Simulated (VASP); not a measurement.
# WSe2 in VASP: single point with PBEsol+D4

Aim: the single point of WSe2 with PBEsol+D4.

Program: VASP 6.6.1. These are calculated values, not measurements. Logs are shortened: lines on timing, memory, paths and dates and some standing lists are left out, and cuts for length are marked.

**1. The cell of the first run**

The cell holds a sheet with vacuum, 3 atoms: a = 3.250 Å, b = 3.250 Å, c = 30.520 Å, α = 90.00°, β = 90.00°, γ = 120.00°.

**2. Single point, PBEsol+D4**

INCAR reads:

```
SYSTEM = WSe2
PREC     = Accurate       ! precision mode
ENCUT    = 400            ! plane-wave cutoff, eV
EDIFF    = 1E-6           ! SCF threshold, eV
ISMEAR   = 0              ! smearing method
SIGMA    = 0.03           ! smearing width, eV
LREAL    = .FALSE.        ! projectors in reciprocal space
LASPH    = .TRUE.         ! aspherical terms in the spheres
NELM     = 120            ! most SCF steps
ALGO     = Normal         ! electronic algorithm
ISIF     = 2              ! what is computed and relaxed
LWAVE    = .FALSE.        ! write WAVECAR
LCHARG   = .TRUE.         ! write CHGCAR
LDIPOL   = .TRUE.       
IDIPOL   = 3            
DIPOL    = 0.5 0.5 0.284
GGA      = PS             ! functional
IVDW     = 13             ! dispersion correction
LELF     = .TRUE.         ! ELF
LVHAR    = .TRUE.       
LVACPOTAV= .TRUE.       
NBANDS   = 20             ! bands
GGA_COMPAT= .FALSE.      
NELMDL   = -8
```

KPOINTS reads:

```
regular mesh
0
G
  12 12 1
  0 0 0
```

POSCAR reads:

```
WSe2
1.0
    3.2499139200      0.0000000000      0.0000000000
   -1.6249569600      2.8145080148      0.0000000000
    0.0000000000      0.0000000000     30.5199999966
Se W
2 1
Direct
    0.6666666667      0.3333333333      0.2294236846
    0.6666666667      0.3333333333      0.3393836549
    0.3333333333      0.6666666667      0.2844036698
```

Potentials or basis: VASP PAW PBE potentials, release 64 (Se, W_sv).

On the command line:

```console
$ cat potpaw_PBE.64/Se/POTCAR potpaw_PBE.64/W_sv/POTCAR > POTCAR
$ mpirun -np 1 vasp_std > vasp.out
```

OUTCAR:

```text
SYSTEM = WSe2
   PREC = Accurate
   ENCUT = 400
   EDIFF = 1E-6
   ISMEAR = 0
   LREAL = .FALSE.
   LASPH = .TRUE.
   NELM = 120
   ISIF = 2
   GGA = PS
   IVDW = 13
   NELMDL = -8

 ion  position               nearest neighbor table
   1  0.667  0.333  0.229-   3 2.52   3 2.52   3 2.52
   2  0.667  0.333  0.339-   3 2.52   3 2.52   3 2.52
   3  0.333  0.667  0.284-   2 2.52   2 2.52   2 2.52   1 2.52   1 2.52   1 2.52

  LATTYP: Found a hexagonal cell.
 ALAT       =     3.2499139200
 C/A-ratio  =     9.3910179617

  Lattice vectors:

 A1 = (   3.2499139200,   0.0000000000,   0.0000000000)
 A2 = (  -1.6249569600,   2.8145080148,   0.0000000000)
 A3 = (   0.0000000000,   0.0000000000,  30.5199999966)

Analysis of symmetry for initial positions (statically):
=====================================================================
 Subroutine PRICEL returns:
 Original cell was already a primitive cell.

 Routine SETGRP: Setting up the symmetry group for a
 hexagonal supercell.

 Subroutine GETGRP returns: Found 12 space group operations
 (whereof  6 operations were pure point group operations)
 out of a pool of 24 trial point group operations.

The static configuration has the point symmetry C_3v.
 The point group associated with its full space group is D_3h.

Analysis of symmetry for dynamics (positions and initial velocities):
=====================================================================
 Subroutine PRICEL returns:
 Original cell was already a primitive cell.

 Routine SETGRP: Setting up the symmetry group for a
 hexagonal supercell.

 Subroutine GETGRP returns: Found 12 space group operations
 (whereof  6 operations were pure point group operations)
 out of a pool of 24 trial point group operations.

The dynamic configuration has the point symmetry C_3v.
 The point group associated with its full space group is D_3h.

 Subroutine INISYM returns: Found 12 space group operations
 (whereof  6 operations are pure point group operations),
 and found     1 'primitive' translations

----------------------------------------------------------------------------------------

                                     Primitive cell

  volume of cell :     279.1637

  direct lattice vectors                    reciprocal lattice vectors
     3.249913920  0.000000000  0.000000000     0.307700457  0.177650942  0.000000000
    -1.624956960  2.814508015  0.000000000     0.000000000  0.355301884  0.000000000
[... 85 lines left out ...]
   IBRION =     -1    ionic relax: 0-MD 1-quasi-New 2-CG
   NFREE  =      0    steps in history (QN), initial steepest desc. (CG)
   ISIF   =      2    stress and relaxation
   ISYM   =      2    0-nonsym 1-usesym 2-fastsym
   POTIM  = 0.5000    time-step for ionic-motion
   TEBEG  =    0.0;   TEEND  =   0.0 temperature during run
   PSTRESS=    0.0 pullay stress
   NELECT =      26.0000    total number of electrons
   NUPDOWN=      -1.0000    fix difference up-down
   EMIN   =  10.00;   EMAX   =-10.00  energy-range for DOS
   EFERMI =   0.00;   METHOD = LEGACY
   ISMEAR =     0;   SIGMA  =   0.03  broadening in eV -4-tet -1-fermi 0-gaus
   EFERMI_NEDOS =   21; number of points for ismear=-14 and -15
   IALGO  =     38    algorithm
   IMIX   =      4    mixing-type and parameters
     AMIX     =   0.40;   BMIX     =  1.00
     AMIX_MAG =   1.60;   BMIX_MAG =  1.00
  volume/ion in A,a.u.               =      93.05       627.96
  Fermi-wavevector in a.u.,A,eV,Ry     =   0.742072  1.402314  7.492341  0.550672
  Thomas-Fermi vector in A             =   1.836864
   LORBIT       =      0    0 simple, 1 ext, 2 COOP (PROOUT), +10 PAW based schemes
   GGA     = PS    functional components
   LHFCALC =     F    Hartree Fock is set to
   AEXX    =    0.0000 exact exchange contribution
   IVDW    =    13    specifies the selected vdW correction
   LEPSILON=     F    determine dielectric tensor
   LRPA    =     F    only Hartree local field effects (RPA)
 non-spin polarized calculation
 Gauss-broadening in eV      SIGMA  =   0.03
  energy-cutoff  :      400.00
  volume of cell :      279.16
 maximum number of plane-waves:      5105
 NGX is ok and might be reduce to    24

 dipolmoment           0.000000      0.000000     -0.000017 electrons x Angstroem

 number of electron      26.0000002 magnetization

 dipolmoment           0.000000      0.000000      0.000004 electrons x Angstroem

 Free energy of the ion-electron system (eV)
  ---------------------------------------------------
  ext. energy  EPLUGINS =         0.00000000
  ---------------------------------------------------
  free energy    TOTEN  =       -23.22936497 eV

  energy without entropy =      -23.22936497  energy(sigma->0) =      -23.22936497

 E-fermi :  -2.5358     XC(G=0):  -2.6842

 val. band max:       -2.7365546335   @ k =   0.3333   0.3333   0.0000
 cond. band min:      -1.0737949814   @ k =   0.1667   0.1667   0.0000
 fundamental gap:      1.6627596521
 Fermi energy:        -2.5357522306

 k-point     1 :       0.0000    0.0000    0.0000
  band No.  band energies     occupation
      1     -76.6562      2.00000
      2     -40.9375      2.00000
      3     -40.7656      2.00000
      4     -40.7656      2.00000
      5     -17.7063      2.00000
      6     -16.4053      2.00000
[... 426 lines left out ...]
     19       3.8583      0.00000
     20       5.9830      0.00000

------------------------ aborting loop because EDIFF is reached ----------------------------------------

  DFT-D4 for vdW energy calculation

  Edisp (eV):   -0.58293

  FORCE on cell =-STRESS in cart. coord.  units (eV):
  Direction    XX          YY          ZZ          XY          YZ          ZX
  --------------------------------------------------------------------------------------
  -------------------------------------------------------------------------------------
  Total       0.13003     0.13003     0.18891     0.00000    -0.00000     0.00000
  in kB       0.74630     0.74630     1.08422     0.00000    -0.00000     0.00000
  external pressure =        0.86 kB  Pullay stress =        0.00 kB

 VOLUME and BASIS-vectors are now :
 -----------------------------------------------------------------------------
  energy-cutoff  :      400.00
  volume of cell :      279.16
      direct lattice vectors                 reciprocal lattice vectors
     3.249913920  0.000000000  0.000000000     0.307700457  0.177650942  0.000000000
    -1.624956960  2.814508015  0.000000000     0.000000000  0.355301884  0.000000000
     0.000000000  0.000000000 30.519999997     0.000000000  0.000000000  0.032765400

 POSITION                                       TOTAL-FORCE (eV/Angst)
 -----------------------------------------------------------------------------------
      1.62496      0.93817      7.00201        -0.000000      0.000000     -0.061856
      1.62496      0.93817     10.35799        -0.000000      0.000000      0.061856
     -0.00000      1.87634      8.68000         0.000000     -0.000000      0.000000
 -----------------------------------------------------------------------------------
    total drift:                                0.000000     -0.000000      0.000193

  FREE ENERGIE OF THE ION-ELECTRON SYSTEM (eV)
  ---------------------------------------------------
  free  energy   TOTEN  =       -23.8122994397 eV

  energy  without entropy=      -23.8122994397  energy(sigma->0) =      -23.81229944

 vacuum level on the upper side and lower side of the slab         2.384         2.384
```

OSZICAR:

```text
N       E                     dE             d eps       ncg     rms          rms(c)
DAV:   1     0.159293002763E+03    0.15929E+03   -0.11733E+04   920   0.807E+02
DAV:   2    -0.954117877259E+01   -0.16883E+03   -0.16498E+03  1104   0.200E+02
DAV:   3    -0.240167121115E+02   -0.14476E+02   -0.14414E+02  1068   0.596E+01
[... 18 lines left out ...]
DAV:  22    -0.232293564953E+02   -0.89791E-05   -0.23939E-07   764   0.134E-03    0.883E-04
DAV:  23    -0.232293613176E+02   -0.48223E-05   -0.11275E-07   692   0.760E-04    0.377E-04
DAV:  24    -0.232293635955E+02   -0.22779E-05   -0.48284E-08   676   0.478E-04    0.212E-04
DAV:  25    -0.232293648145E+02   -0.12189E-05   -0.13851E-08   616   0.361E-04    0.162E-04
DAV:  26    -0.232293649673E+02   -0.15279E-06    0.29741E-10   528   0.120E-04
   1 F= -.23812299E+02 E0= -.23812299E+02  d E =-.820439E-23
```

stdout:

```text
POSCAR found type information on POSCAR SeW
 POSCAR found :  2 types and       3 ions
 scaLAPACK will be used
 -----------------------------------------------------------------------------
|                                                                             |
[... 23 lines left out ...]
|     field-free region was found. Please increase the size of  your cell     |
|     in the dimension of the dipole correction to obtain accurate            |
|     workfunction values.                                                    |
|                                                                             |
 -----------------------------------------------------------------------------
```

Wall time 1.7 min (1 thread of Intel Xeon 8481C, shared host); peak memory 0.36 GiB.

What came out:

| Item | Value |
| --- | --- |
| Free energy | -23.8123 eV |
| Largest force | 0.062 eV/Å |
| Band gap on the k mesh | 1.66 eV (least direct gap 1.77 eV) |
| Dispersion energy per atom | -0.194 eV |

Forces on the atoms (eV/Å):
```
Se   0.000  0.000 -0.062
Se   0.000  0.000  0.062
W    0.000  0.000  0.000
```

Caveat: the PAW data sets were made with another functional, which shifts forces and pressure a little; spin-orbit coupling is left out, which moves the levels of the heavy elements.
